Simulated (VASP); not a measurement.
# NaSi2P3 (P6/mmm) in VASP: further runs

The runs below take NaSi2P3 through relaxation of cell and atoms, with PBE.

Everything below comes from runs of VASP 6.6.1. Logs are shortened: lines on timing, memory, paths and dates and some standing lists are left out, and cuts for length are marked.

## 1. The cell of the first run

Symmetry: P6/mmm, No. 191, hexagonal system. Conventional cell: a = 5.741 Å, b = 5.741 Å, c = 3.705 Å, α = 90.00°, β = 90.00°, γ = 120.00°. Na (site symmetry 6/mmm) has 6 Si at 3.31 Å and 12 P at 3.42 Å and 2 Na at 3.71 Å within 4.4 Å. Si (site symmetry -6m2) has 6 P at 2.49 Å and 3 Si at 3.31 Å and 3 Na at 3.31 Å within 3.4 Å. P (site symmetry mmm) has 4 Si at 2.49 Å and 4 P at 2.87 Å and 4 Na at 3.42 Å within 3.5 Å.

The cell was generated, and may not be a known phase.

## 2. Relaxation of cell and atoms, PBE

Contents of INCAR:

```
SYSTEM = NaSi2P3
PREC = Accurate
ENCUT = 500
EDIFF = 1E-7
ISMEAR = 0
SIGMA = 0.2
LREAL = .FALSE.
LASPH = .TRUE.
NELM = 120
ALGO = Normal
ISIF = 3
LWAVE = .FALSE.
LCHARG = .FALSE.
GGA = PE
IBRION = 2
NSW = 36
EDIFFG = -0.08
GGA_COMPAT = .FALSE.
NELMIN = 4
```

Contents of KPOINTS:

```
regular mesh
0
G
  3 3 4
  0 0 0
```

Contents of POSCAR:

```
NaSi2P3
1.0
    5.7407008900      0.0000000000      0.0000000000
   -2.8703504500      4.9715928100      0.0000000000
    0.0000000000      0.0000000000      3.7053980900
Na Si P
1 2 3
Direct
    0.0000000000      0.0000000000      0.0000000000
    0.3333333300      0.6666666700      0.0000000000
    0.6666666700      0.3333333300      0.0000000000
    0.5000000000      0.0000000000      0.5000000000
    0.5000000000      0.5000000000      0.5000000000
    0.0000000000      0.5000000000      0.5000000000
```

Potentials or basis: VASP PAW PBE potentials, release 64 (Na_pv, Si, P).

Launch:

```
$ cat potpaw_PBE.64/Na_pv/POTCAR potpaw_PBE.64/Si/POTCAR potpaw_PBE.64/P/POTCAR > POTCAR
$ mpirun -np 1 vasp_std > vasp.out
```

OUTCAR:

```text
SYSTEM = NaSi2P3
   PREC = Accurate
   ENCUT = 500
   EDIFF = 1E-7
   ISMEAR = 0
   LREAL = .FALSE.
   LASPH = .TRUE.
   NELM = 120
   ISIF = 3
   GGA = PE
   IBRION = 2
   NSW = 36
   EDIFFG = -0.08
   NELMIN = 4

 ion  position               nearest neighbor table
   1  0.000  0.000  0.000-
   2  0.333  0.667  0.000-   6 2.49   6 2.49   4 2.49   4 2.49   5 2.49   5 2.49
   3  0.667  0.333  0.000-   6 2.49   6 2.49   4 2.49   4 2.49   5 2.49   5 2.49
   4  0.500  0.000  0.500-   2 2.49   3 2.49   2 2.49   3 2.49   6 2.87   6 2.87   5 2.87   5 2.87

   5  0.500  0.500  0.500-   2 2.49   3 2.49   2 2.49   3 2.49   6 2.87   6 2.87   4 2.87   4 2.87

   6  0.000  0.500  0.500-   2 2.49   3 2.49   2 2.49   3 2.49   5 2.87   5 2.87   4 2.87   4 2.87

  LATTYP: Found a hexagonal cell.
 ALAT       =     5.7407008900
 C/A-ratio  =     0.6454609221

  Lattice vectors:

 A1 = (   5.7407008900,   0.0000000000,   0.0000000000)
 A2 = (  -2.8703504500,   4.9715928100,   0.0000000000)
 A3 = (   0.0000000000,   0.0000000000,   3.7053980900)

Analysis of symmetry for initial positions (statically):
=====================================================================
 Subroutine PRICEL returns:
 Original cell was already a primitive cell.

 Routine SETGRP: Setting up the symmetry group for a
 hexagonal supercell.

 Subroutine GETGRP returns: Found 24 space group operations
 (whereof 24 operations were pure point group operations)
 out of a pool of 24 trial point group operations.

The static configuration has the point symmetry D_6h.

Analysis of symmetry for dynamics (positions and initial velocities):
=====================================================================
 Subroutine PRICEL returns:
 Original cell was already a primitive cell.

 Routine SETGRP: Setting up the symmetry group for a
 hexagonal supercell.

 Subroutine GETGRP returns: Found 24 space group operations
 (whereof 24 operations were pure point group operations)
 out of a pool of 24 trial point group operations.

The dynamic configuration has the point symmetry D_6h.

 Subroutine INISYM returns: Found 24 space group operations
 (whereof 24 operations are pure point group operations),
 and found     1 'primitive' translations

----------------------------------------------------------------------------------------

                                     Primitive cell

  volume of cell :     105.7536

  direct lattice vectors                    reciprocal lattice vectors
     5.740700890  0.000000000  0.000000000     0.174194758  0.100571390  0.000000000
    -2.870350450  4.971592810  0.000000000     0.000000000  0.201142780  0.000000000
     0.000000000  0.000000000  3.705398090     0.000000000  0.000000000  0.269876536

  length of vectors
     5.740700890  5.740700896  3.705398090     0.201142780  0.201142780  0.269876536

  position of ions in fractional coordinates (direct lattice)
     0.000000000  0.000000000  0.000000000
     0.333333330  0.666666670  0.000000000
     0.666666670  0.333333330  0.000000000
     0.500000000  0.000000000  0.500000000
     0.500000000  0.500000000  0.500000000
     0.000000000  0.500000000  0.500000000

  ion indices of the primitive-cell ions
   primitive index   ion index
                 1           1
                 2           2
                 3           3
                 4           4
                 5           5
                 6           6

----------------------------------------------------------------------------------------

 KPOINTS: regular mesh

Automatic generation of k-mesh.
 Grid dimensions read from file:
 generate k-points for:    3    3    4

 Generating k-lattice:

  Cartesian coordinates                     Fractional coordinates (reciprocal lattice)
     0.058064919  0.033523797  0.000000000     0.333333333  0.000000000  0.000000000
     0.000000000  0.067047593  0.000000000     0.000000000  0.333333333  0.000000000
     0.000000000  0.000000000  0.067469134     0.000000000  0.000000000  0.250000000

  Length of vectors
     0.067047593  0.067047593  0.067469134

  Shift w.r.t. Gamma in fractional coordinates (k-lattice)
     0.000000000  0.000000000  0.000000000

 Subroutine IBZKPT returns following result:
 ===========================================

 Found      9 irreducible k-points:

 Following reciprocal coordinates:
            Coordinates               Weight
  0.000000  0.000000  0.000000      1.000000
  0.333333  0.000000  0.000000      6.000000
  0.333333  0.333333  0.000000      2.000000
  0.000000  0.000000  0.250000      2.000000
  0.333333  0.000000  0.250000     12.000000
  0.333333  0.333333  0.250000      4.000000
  0.000000  0.000000  0.500000      1.000000
  0.333333  0.000000  0.500000      6.000000
  0.333333  0.333333  0.500000      2.000000
   k-points           NKPTS =      9   k-points in BZ     NKDIM =      9   number of bands    NBANDS=     19
   number of dos      NEDOS =    301   number of ions     NIONS =      6
   total plane-waves  NPLWV =  49392
   dimension x,y,z NGX =    42 NGY =   42 NGZ =   28
   dimension x,y,z NGXF=    84 NGYF=   84 NGZF=   56
   ions per type =               1   2   3
   NGX,Y,Z   is equivalent  to a cutoff of  12.16, 12.16, 12.56 a.u.
   NGXF,Y,Z  is equivalent  to a cutoff of  24.33, 24.33, 25.12 a.u.
 SYSTEM =  NaSi2P3
   PREC   = accura    normal or accurate (medium, high low for compatibility)
   ISTART =      0    job   : 0-new  1-cont  2-samecut
   ICHARG =      2    charge: 1-file 2-atom 10-const
   ISPIN  =      1    spin polarized calculation?
   LNONCOLLINEAR =      F non collinear calculations
   LSORBIT =      F    spin-orbit coupling
   LASPH  =      T    aspherical Exc in radial PAW
   ENCUT  =  500.0 eV  36.75 Ry    6.06 a.u.  10.47 10.47  6.76*2*pi/ulx,y,z
   NELM   =    120;   NELMIN=  4; NELMDL= -5     # of ELM steps
   EDIFF  = 0.1E-06   stopping-criterion for ELM
   LREAL  =      F    real-space projection
   EDIFFG = -.8E-01   stopping-criterion for IOM
   NSW    =     36    number of steps for IOM
   IBRION =      2    ionic relax: 0-MD 1-quasi-New 2-CG
   NFREE  =      1    steps in history (QN), initial steepest desc. (CG)
   ISIF   =      3    stress and relaxation
   ISYM   =      2    0-nonsym 1-usesym 2-fastsym
   POTIM  = 0.5000    time-step for ionic-motion
   TEBEG  =    0.0;   TEEND  =   0.0 temperature during run
   PSTRESS=    0.0 pullay stress
   NELECT =      30.0000    total number of electrons
   NUPDOWN=      -1.0000    fix difference up-down
   EMIN   =  10.00;   EMAX   =-10.00  energy-range for DOS
   EFERMI =   0.00;   METHOD = LEGACY
   ISMEAR =     0;   SIGMA  =   0.20  broadening in eV -4-tet -1-fermi 0-gaus
   EFERMI_NEDOS =   21; number of points for ismear=-14 and -15
   IALGO  =     38    algorithm
   IMIX   =      4    mixing-type and parameters
     AMIX     =   0.40;   BMIX     =  1.00
     AMIX_MAG =   1.60;   BMIX_MAG =  1.00
  volume/ion in A,a.u.               =      17.63       118.94
  Fermi-wavevector in a.u.,A,eV,Ry     =   1.075681  2.032742 15.743158  1.157089
  Thomas-Fermi vector in A             =   2.211544
   LORBIT       =      0    0 simple, 1 ext, 2 COOP (PROOUT), +10 PAW based schemes
   GGA     = PE    functional components
   LHFCALC =     F    Hartree Fock is set to
   AEXX    =    0.0000 exact exchange contribution
   IVDW    =     0    specifies the selected vdW correction
   LEPSILON=     F    determine dielectric tensor
   LRPA    =     F    only Hartree local field effects (RPA)
 conjugate gradient relaxation of ions
 non-spin polarized calculation
 Gauss-broadening in eV      SIGMA  =   0.20
  energy-cutoff  :      500.00
  volume of cell :      105.75
 maximum number of plane-waves:      2714
 NGX is ok and might be reduce to    42

--------------------------------------- Ionic step        1  -------------------------------------------

 number of electron      29.9999990 magnetization

 Free energy of the ion-electron system (eV)
  ---------------------------------------------------
  ext. energy  EPLUGINS =         0.00000000
  ---------------------------------------------------
  free energy    TOTEN  =       -26.45979811 eV

  energy without entropy =      -26.41557572  energy(sigma->0) =      -26.43768692

------------------------ aborting loop because EDIFF is reached ----------------------------------------

  FORCE on cell =-STRESS in cart. coord.  units (eV):
  Direction    XX          YY          ZZ          XY          YZ          ZX
  --------------------------------------------------------------------------------------
  -------------------------------------------------------------------------------------
  Total        4.5533774      4.5533774     -4.8536235     -0.0000000      0.0000000      0.0000000
  in kB       68.9840819     68.9840820    -73.5328375     -0.0000001      0.0000000      0.0000000
  external PRESSURE =      21.4784421 kB  Pullay stress =       0.0000000 kB
[... 225 lines left out ...]
  energy  without entropy=      -26.9889500647  energy(sigma->0) =      -27.02337600

--------------------------------------- Ionic step        7  -------------------------------------------

 number of electron      30.0000024 magnetization

 Free energy of the ion-electron system (eV)
  ---------------------------------------------------
  ext. energy  EPLUGINS =         0.00000000
  ---------------------------------------------------
  free energy    TOTEN  =       -27.06362063 eV

  energy without entropy =      -26.99278826  energy(sigma->0) =      -27.02820445

 E-fermi :   6.0857     XC(G=0):  -9.6263

 val. band max:        6.0657472176   @ k =   0.0000   0.0000   0.2500
 cond. band min:       6.1090979107   @ k =   0.3333   0.0000   0.0000
 fundamental gap:      0.0433506930
 Fermi energy:         6.0856582391

 k-point     1 :       0.0000    0.0000    0.0000
  band No.  band energies     occupation
      1     -18.9174      2.00000
      2     -18.8932      2.00000
      3     -18.8931      2.00000
      4      -8.2407      2.00000
      5      -4.8537      2.00000
      6      -4.8537      2.00000
[... 11 lines left out ...]
     18       7.6645      0.00000
     19       9.1525      0.00000
[... 207 lines left out ...]
  FREE ENERGIE OF THE ION-ELECTRON SYSTEM (eV)
  ---------------------------------------------------
  free  energy   TOTEN  =       -27.0636206337 eV

  energy  without entropy=      -26.9927882621  energy(sigma->0) =      -27.02820445

 reached required accuracy - stopping structural energy minimisation
```

Run time: 2.4 min. Hardware: 1 thread of Intel Xeon 8481C, shared host; peak memory 0.21 GiB.

What came out:

- Free energy: -27.0636 eV
- Relaxed volume: 18.60 Å³/atom
- Relaxed cell: a = 6.315 Å, b = 6.315 Å, c = 3.231 Å, α = 90.00°, β = 90.00°, γ = 120.00°
- Space group after relaxing (to 0.1 Å): P6/mmm (No. 191)
- Energy gained by relaxing: 100.6 meV/atom
- Ionic steps: 7
- Pressure after relaxing: -0.2 GPa
- Band gap on the k mesh: zero (bands 15 and 16 overlap by 0.85 eV)

Stress tensor (GPa, compression positive):
```
-0.41  0.00  0.00
 0.00 -0.41  0.00
 0.00  0.00  0.23
```

The path:
```tsv
step	energy change (eV)	largest force (eV/Å)	pressure (GPa)	volume (Å³)
1	0.0000	0.0000	2.15	105.75
2	-0.4238	0.0000	0.32	109.20
3	-0.5185	0.0000	0.01	110.82
4	-0.5630	0.0000	-1.01	113.75
5	-0.5793	0.0000	-1.78	114.70
6	-0.5980	0.0000	0.74	110.26
7	-0.6038	0.0000	-0.19	111.58
```

Final structure:
```xyz
6
Lattice="6.3151 0.0000 0.0000 -3.1576 5.4691 0.0000 0.0000 0.0000 3.2306" Properties=species:S:1:pos:R:3 pbc="T T T"
Na    0.0000    0.0000    0.0000
Si    0.0000    3.6460    0.0000
Si    3.1576    1.8230    0.0000
P     3.1576    0.0000    1.6153
P     1.5788    2.7345    1.6153
P    -1.5788    2.7345    1.6153
```

Caveat: the k points lie up to 0.49 Å⁻¹ apart in the final cell, too coarse for converged energies and pressures of a metal.

## 3. Relaxation of cell and atoms, PBE

This run uses another cell than the first one, of 20.79 Å³/atom.

Contents of INCAR:

```
PREC = Accurate
ENCUT = 500
EDIFF = 1E-7
ISMEAR = 0
SIGMA = 0.2
LREAL = False
LASPH = True
NELM = 120
ALGO = Normal
ISIF = 3
LWAVE = False
LCHARG = False
GGA = PE
IBRION = 2
NSW = 36
EDIFFG = -0.08
GGA_COMPAT = False
NELMIN = 4
```

Contents of KPOINTS:

```
regular mesh
0
Gamma
  5 5 2
```

Contents of POSCAR:

```
NaSi2P3
1.0
    4.2024555100      0.0000000000      0.0000000000
   -2.1012277500      3.6394332300      0.0000000000
    0.0000000000      0.0000000000      8.1577455800
Na Si P
1 2 3
Direct
    0.0000000000      0.0000000000      0.5000000000
    0.3333333300      0.6666666700      0.5000000000
    0.6666666700      0.3333333300      0.5000000000
    0.3333333300      0.6666666700      0.0000000000
    0.6666666700      0.3333333300      0.0000000000
    0.0000000000      0.0000000000      0.0000000000
```

Potentials or basis: VASP PAW PBE potentials, release 64 (Na_pv, Si, P).

Launch:

```
$ cat potpaw_PBE.64/Na_pv/POTCAR potpaw_PBE.64/Si/POTCAR potpaw_PBE.64/P/POTCAR > POTCAR
$ mpirun -np 1 vasp_std > vasp.out
```

Run time: 5.2 min. Hardware: 1 thread of Intel Xeon (Emerald Rapids), shared host; peak memory 0.25 GiB.

It converged, with:

```
Free energy                           : -24.9575 eV
Relaxed volume                        : 16.38 Å³/atom
Relaxed cell                          : a = 4.610 Å, b = 4.610 Å, c = 5.338 Å, α = 90.00°, β = 90.00°, γ = 120.00°
Space group after relaxing (to 0.1 Å) : P6/mmm (No. 191)
Energy gained by relaxing             : 565.5 meV/atom
Ionic steps                           : 14
Pressure after relaxing               : 0.1 GPa
Band gap on the k mesh                : zero (bands 15 and 16 overlap by 1.91 eV)
```

Stress tensor (GPa, compression positive):
```
0.04 0.00 0.00
0.00 0.04 0.00
0.00 0.00 0.21
```

The path:
| step | energy change (eV) | largest force (eV/Å) | pressure (GPa) | volume (Å³) |
| --- | --- | --- | --- | --- |
| 1 | 0.0000 | 0.0000 | 9.49 | 124.77 |
| 2 | -0.9781 | 0.0000 | -2.13 | 147.85 |
| 3 | -0.9890 | 0.0000 | -1.06 | 145.39 |
| 4 | -1.0544 | 0.0000 | -1.25 | 142.61 |
| 5 | -1.3569 | 0.0000 | -2.04 | 134.20 |
| 6 | -2.4865 | 0.0000 | -3.78 | 116.99 |
| 7 | -0.3776 | 0.0000 | 32.57 | 80.97 |
| 8 | -2.9651 | 0.0000 | -3.90 | 110.47 |
| 9 | -3.2783 | 0.0000 | 2.16 | 95.90 |
| 10 | -3.3579 | 0.0000 | -2.24 | 102.11 |
| 11 | -3.3854 | 0.0000 | -1.27 | 100.24 |
| 12 | -3.3851 | 0.0000 | -0.66 | 99.30 |
| 13 | -3.3327 | 0.0000 | 2.85 | 95.45 |
| 14 | -3.3931 | 0.0000 | 0.10 | 98.26 |

Final structure:
```yaml
crystal:
  lattice:
    - [4.61048, 0.00000, 0.00000]
    - [-2.30524, 3.99279, 0.00000]
    - [0.00000, 0.00000, 5.33797]
  atoms:
    - { symbol: Na, position: [0.00000, 0.00000, 0.50000] }
    - { symbol: Si, position: [0.33333, 0.66667, 0.50000] }
    - { symbol: Si, position: [0.66667, 0.33333, 0.50000] }
    - { symbol: P, position: [0.33333, 0.66667, 0.00000] }
    - { symbol: P, position: [0.66667, 0.33333, 0.00000] }
    - { symbol: P, position: [0.00000, 0.00000, 0.00000] }
```

Levels at points of the mesh, in eV from the Fermi level:
| k point | band 12 | band 13 | band 14 | band 15 | band 16 | band 17 | band 18 | band 19 |
| --- | --- | --- | --- | --- | --- | --- | --- | --- |
| (0.00, 0.00, 0.00) | -4.05 | -1.62 | -1.43 | -1.29 | -1.29 | 0.39 | 1.95 | 1.95 |
| (0.00, 0.00, 0.50) | -3.96 | -2.46 | -2.27 | -2.27 | -0.78 | 0.42 | 1.04 | 1.04 |

Caveat: the k points lie up to 0.59 Å⁻¹ apart in the final cell, too coarse for converged energies and pressures of a metal; the volume moved by over 15 % at a fixed basis, so the end points are rough.

The gap in the log of VASP goes by the Fermi energy; the results here count the filled bands.